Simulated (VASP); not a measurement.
# Hf3SnS4 (P-43m) in VASP: single point with PBE

Aim: the single point of Hf3SnS4 with PBE.

Program: VASP 6.6.1. These are calculated values, not measurements. Logs are shortened: lines on timing, memory, paths and dates and some standing lists are left out, and cuts for length are marked.

**1. The cell of the first run**

It takes space group P-43m (No. 215, cubic). The conventional cell has a = 5.633 Å, b = 5.633 Å, c = 5.633 Å, α = 90.00°, β = 90.00°, γ = 90.00°. Within 3.5 Å of Hf (site symmetry -42m) lie 4 S at 2.63 Å and 2 Sn at 2.82 Å. Sn (site symmetry -43m) has 6 Hf at 2.82 Å and 4 S at 2.91 Å within 3.7 Å. S (site symmetry 3m) has 3 Hf at 2.63 Å and 1 Sn at 2.91 Å and 3 S at 3.21 Å within 3.5 Å.

The cell was generated, and may not be a known phase.

**2. Single point, PBE**

The input, INCAR:

```
PREC     = Accurate       # precision mode
ENCUT    = 500            # plane-wave cutoff, eV
EDIFF    = 1E-6           # SCF threshold, eV
ISMEAR   = 0              # smearing method
SIGMA    = 0.15           # smearing width, eV
LREAL    = False          # projectors in reciprocal space
LASPH    = True           # aspherical terms in the spheres
NELM     = 120            # most SCF steps
ALGO     = Normal         # electronic algorithm
ISIF     = 2              # what is computed and relaxed
LWAVE    = False          # write WAVECAR
LCHARG   = False          # write CHGCAR
GGA      = PE             # functional
NBANDS   = 44             # bands
GGA_COMPAT= False
```

The input, KPOINTS:

```
regular mesh
0
Gamma
  2 2 2
```

The input, POSCAR:

```
Hf3SnS4
1.0
    5.6328232786      0.0000000000      0.0000000000
    0.0000000000      5.6328232786      0.0000000000
    0.0000000000      0.0000000000      5.6328232786
Hf Sn S
3 1 4
Direct
    0.5000000000      0.0000000000      0.0000000000
    0.0000000000      0.0000000000      0.5000000000
    0.0000000000      0.5000000000      0.0000000000
    0.0000000000      0.0000000000      0.0000000000
    0.2983568122      0.7016431878      0.7016431878
    0.7016431878      0.7016431878      0.2983568122
    0.7016431878      0.2983568122      0.7016431878
    0.2983568122      0.2983568122      0.2983568122
```

Potentials or basis: VASP PAW PBE potentials, release 64 (Hf_pv, Sn_d, S).

On the command line:

```console
cat potpaw_PBE.64/Hf_pv/POTCAR potpaw_PBE.64/Sn_d/POTCAR potpaw_PBE.64/S/POTCAR > POTCAR
mpirun -np 1 vasp_std > vasp.out
```

OUTCAR:

```text
PREC = Accurate
   ENCUT = 500
   EDIFF = 1E-6
   ISMEAR = 0
   LREAL = False
   LASPH = True
   NELM = 120
   ISIF = 2
   GGA = PE

 ion  position               nearest neighbor table
   1  0.500  0.000  0.000-   5 2.63   6 2.63   7 2.63   8 2.63   4 2.82   4 2.82
   2  0.000  0.000  0.500-   5 2.63   6 2.63   7 2.63   8 2.63   4 2.82   4 2.82
   3  0.000  0.500  0.000-   5 2.63   6 2.63   7 2.63   8 2.63   4 2.82   4 2.82
   4  0.000  0.000  0.000-   1 2.82   2 2.82   3 2.82   2 2.82   3 2.82   1 2.82   8 2.91   5 2.91
                             6 2.91   7 2.91
   5  0.298  0.702  0.702-   1 2.63   2 2.63   3 2.63   4 2.91
   6  0.702  0.702  0.298-   1 2.63   2 2.63   3 2.63   4 2.91
   7  0.702  0.298  0.702-   1 2.63   2 2.63   3 2.63   4 2.91
   8  0.298  0.298  0.298-   1 2.63   2 2.63   3 2.63   4 2.91

  LATTYP: Found a simple cubic cell.
 ALAT       =     5.6328232786

  Lattice vectors:

 A1 = (   5.6328232786,   0.0000000000,   0.0000000000)
 A2 = (   0.0000000000,   5.6328232786,   0.0000000000)
 A3 = (   0.0000000000,   0.0000000000,   5.6328232786)

Analysis of symmetry for initial positions (statically):
=====================================================================
 Subroutine PRICEL returns:
 Original cell was already a primitive cell.

 Routine SETGRP: Setting up the symmetry group for a
 simple cubic supercell.

 Subroutine GETGRP returns: Found 24 space group operations
 (whereof 24 operations were pure point group operations)
 out of a pool of 48 trial point group operations.

The static configuration has the point symmetry T_d .

Analysis of symmetry for dynamics (positions and initial velocities):
=====================================================================
 Subroutine PRICEL returns:
 Original cell was already a primitive cell.

 Routine SETGRP: Setting up the symmetry group for a
 simple cubic supercell.

 Subroutine GETGRP returns: Found 24 space group operations
 (whereof 24 operations were pure point group operations)
 out of a pool of 48 trial point group operations.

The dynamic configuration has the point symmetry T_d .

 Subroutine INISYM returns: Found 24 space group operations
 (whereof 24 operations are pure point group operations),
[... 87 lines left out ...]
   EDIFF  = 0.1E-05   stopping-criterion for ELM
   LREAL  =      F    real-space projection
   EDIFFG = 0.1E-04   stopping-criterion for IOM
   NSW    =      0    number of steps for IOM
   IBRION =     -1    ionic relax: 0-MD 1-quasi-New 2-CG
   NFREE  =      0    steps in history (QN), initial steepest desc. (CG)
   ISIF   =      2    stress and relaxation
   ISYM   =      2    0-nonsym 1-usesym 2-fastsym
   POTIM  = 0.5000    time-step for ionic-motion
   TEBEG  =    0.0;   TEEND  =   0.0 temperature during run
   PSTRESS=    0.0 pullay stress
   NELECT =      68.0000    total number of electrons
   NUPDOWN=      -1.0000    fix difference up-down
   EMIN   =  10.00;   EMAX   =-10.00  energy-range for DOS
   EFERMI =   0.00;   METHOD = LEGACY
   ISMEAR =     0;   SIGMA  =   0.15  broadening in eV -4-tet -1-fermi 0-gaus
   EFERMI_NEDOS =   21; number of points for ismear=-14 and -15
   IALGO  =     38    algorithm
   IMIX   =      4    mixing-type and parameters
     AMIX     =   0.40;   BMIX     =  1.00
     AMIX_MAG =   1.60;   BMIX_MAG =  1.00
  volume/ion in A,a.u.               =      22.34       150.76
  Fermi-wavevector in a.u.,A,eV,Ry     =   1.186274  2.241733 19.146744  1.407246
  Thomas-Fermi vector in A             =   2.322450
   LORBIT       =      0    0 simple, 1 ext, 2 COOP (PROOUT), +10 PAW based schemes
   GGA     = PE    functional components
   LHFCALC =     F    Hartree Fock is set to
   AEXX    =    0.0000 exact exchange contribution
   IVDW    =     0    specifies the selected vdW correction
   LEPSILON=     F    determine dielectric tensor
   LRPA    =     F    only Hartree local field effects (RPA)
 non-spin polarized calculation
 Gauss-broadening in eV      SIGMA  =   0.15
  energy-cutoff  :      500.00
  volume of cell :      178.72
 maximum number of plane-waves:      4632
 NGX is ok and might be reduce to    42
   NGX = 21   NGY = 21   NGZ = 21

 number of electron      68.0000012 magnetization

 Free energy of the ion-electron system (eV)
  ---------------------------------------------------
  ext. energy  EPLUGINS =         0.00000000
  ---------------------------------------------------
  free energy    TOTEN  =       -56.17488612 eV

  energy without entropy =      -56.16003700  energy(sigma->0) =      -56.16746156

 E-fermi :   5.2054     XC(G=0): -10.1361

 val. band max:        5.0221428673   @ k =   0.5000   0.5000   0.5000
 cond. band min:       5.3868993005   @ k =   0.5000   0.0000   0.0000
 fundamental gap:      0.3647564332
 Fermi energy:         5.2053621057

 k-point     1 :       0.0000    0.0000    0.0000
  band No.  band energies     occupation
      1     -26.3061      2.00000
      2     -26.3061      2.00000
      3     -26.3061      2.00000
      4     -26.2830      2.00000
      5     -26.2830      2.00000
      6     -26.2830      2.00000
[... 177 lines left out ...]
     43       7.8522      0.00000
     44       7.8523      0.00000

------------------------ aborting loop because EDIFF is reached ----------------------------------------

  FORCE on cell =-STRESS in cart. coord.  units (eV):
  Direction    XX          YY          ZZ          XY          YZ          ZX
  --------------------------------------------------------------------------------------
  -------------------------------------------------------------------------------------
  Total       -0.7233857     -0.7233857     -0.7233857     -0.0000000     -0.0000000      0.0000000
  in kB       -6.4848827     -6.4848827     -6.4848827     -0.0000000     -0.0000000      0.0000000
  external PRESSURE =      -6.4848827 kB  Pullay stress =       0.0000000 kB

 VOLUME and BASIS-vectors are now :
 -----------------------------------------------------------------------------
  energy-cutoff  :      500.00
  volume of cell :      178.72
      direct lattice vectors                 reciprocal lattice vectors
     5.632823279  0.000000000  0.000000000     0.177530867  0.000000000  0.000000000
     0.000000000  5.632823279  0.000000000     0.000000000  0.177530867  0.000000000
     0.000000000  0.000000000  5.632823279     0.000000000  0.000000000  0.177530867

 POSITION                                       TOTAL-FORCE (eV/Angst)
 -----------------------------------------------------------------------------------
      2.81641      0.00000      0.00000        -0.000000     -0.000000      0.000000
      0.00000      0.00000      2.81641        -0.000000     -0.000000      0.000000
      0.00000      2.81641      0.00000        -0.000000     -0.000000      0.000000
      0.00000      0.00000      0.00000        -0.000000     -0.000000      0.000000
      1.68059      3.95223      3.95223         0.028415     -0.028415     -0.028415
      3.95223      3.95223      1.68059        -0.028415     -0.028415      0.028415
      3.95223      1.68059      3.95223        -0.028415      0.028415     -0.028415
      1.68059      1.68059      1.68059         0.028415      0.028415      0.028415
 -----------------------------------------------------------------------------------
    total drift:                               -0.000000     -0.000000      0.000000

  FREE ENERGIE OF THE ION-ELECTRON SYSTEM (eV)
  ---------------------------------------------------
  free  energy   TOTEN  =       -56.1748861249 eV

  energy  without entropy=      -56.1600370018  energy(sigma->0) =      -56.16746156
```

stdout:

```text
POSCAR found type information on POSCAR HfSnS
 POSCAR found :  3 types and       8 ions
 scaLAPACK will be used
 LDA part: xc-table for (Slater+PW92), standard interpolation
 POSCAR, INCAR and KPOINTS ok, starting setup
 FFT: planning ... GRIDC
 FFT: planning ... GRID_SOFT
 FFT: planning ... GRID
 WAVECAR not read
 entering main loop
```

It took 72 s on 1 thread of Intel Xeon 8259CL, shared host; peak memory 0.26 GiB.

Results:

```
Free energy            : -56.1749 eV
Pressure               : -0.6 GPa
Largest force          : 0.049 eV/Å
Band gap on the k mesh : 0.36 eV (least direct gap 0.69 eV)
```

Forces in eV/Å, atoms in the order of the input:
```
Hf   0.000  0.000  0.000
Hf   0.000  0.000  0.000
Hf   0.000  0.000  0.000
Sn   0.000  0.000  0.000
S    0.028 -0.028 -0.028
S   -0.028 -0.028  0.028
S   -0.028  0.028 -0.028
S    0.028  0.028  0.028
```

Levels at points of the mesh, in eV from the valence-band top:
| k point | band 30 | band 31 | band 32 | band 33 | band 34 | band 35 | band 36 | band 37 | band 38 | band 39 |
| --- | --- | --- | --- | --- | --- | --- | --- | --- | --- | --- |
| (0.00, 0.00, 0.00) | -2.36 | -2.36 | -1.05 | -1.05 | -1.05 | 1.18 | 1.34 | 1.34 | 2.02 | 2.02 |
| (0.50, 0.00, 0.00) | -2.56 | -1.52 | -0.43 | -0.32 | -0.32 | 0.36 | 1.69 | 1.93 | 1.96 | 2.56 |
| (0.50, 0.50, 0.00) | -2.67 | -0.45 | -0.32 | -0.32 | -0.13 | 1.12 | 1.67 | 1.67 | 1.92 | 1.92 |
| (0.50, 0.50, 0.50) | -2.68 | -2.46 | 0.00 | 0.00 | 0.00 | 1.97 | 1.97 | 1.97 | 2.41 | 2.41 |

Caveat: the k points lie up to 0.56 Å⁻¹ apart; spin-orbit coupling is left out, which moves the levels of the heavy elements. A k mesh can miss the band edges.
